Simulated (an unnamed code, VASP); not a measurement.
# Si4Se3: VASP beside the unnamed code

```
Si Se
1.0
     3.15207    1.81985    4.19740
    -3.15207    1.81985    4.19740
     0.00000   -3.63970    4.19740
Si Se
4 3
Direct
  0.50000 0.50000 0.00000
  0.00000 0.50000 0.50000
  0.50000 0.00000 0.50000
  0.50000 0.50000 0.50000
  0.80193 0.80193 0.80193
  0.19807 0.19807 0.19807
  0.00000 0.00000 0.00000
```

Alike in both runs: functional PBE; k mesh 3 × 3 × 3; occupations gaussian, width 0.2 eV; no spin polarisation.

The unnamed code relaxed the structure, and its values are those at the end. VASP's run is a single point on that final structure, the one shown.

|  | VASP | unnamed code |
| --- | --- | --- |
| version | VASP 6.6.1 | unnamed code |
| potentials or method | VASP PAW PBE potentials, release 64 (Si, Se) | scalar-relativistic, plane waves, PAW |
| plane-wave cutoff (eV) | 500 | 420 |
| valence electrons in the cell | 34 | 64 |

```tsv
	VASP	unnamed code	unnamed code less VASP
gap on the k mesh at the Fermi level (eV)	none	none	-
pressure (GPa)	0.1	0.0	-0.06
```

A gap of «none» marks a metal or a gap that the smearing closes. VASP's potentials hold 34 valence electrons a cell and the unnamed code's 64, so a difference there can come from the potentials and not from the codes.

The k mesh is coarse, so the values compare programs but aren't converged.

Run times:

- unnamed code: 52 s of wall time on 1 thread of an Intel Xeon at 2.5 GHz (Skylake/Cascade Lake), started by `dft run input.yaml --threads 1 --pin off --max-ram 2560MiB --backend cpu --events-out ev --progress --plain --runs-dir out`.

Each run was timed once on a shared host, so it is rough. The unnamed code's time covers its whole relaxation, of 8 steps. The unnamed code was a development build.
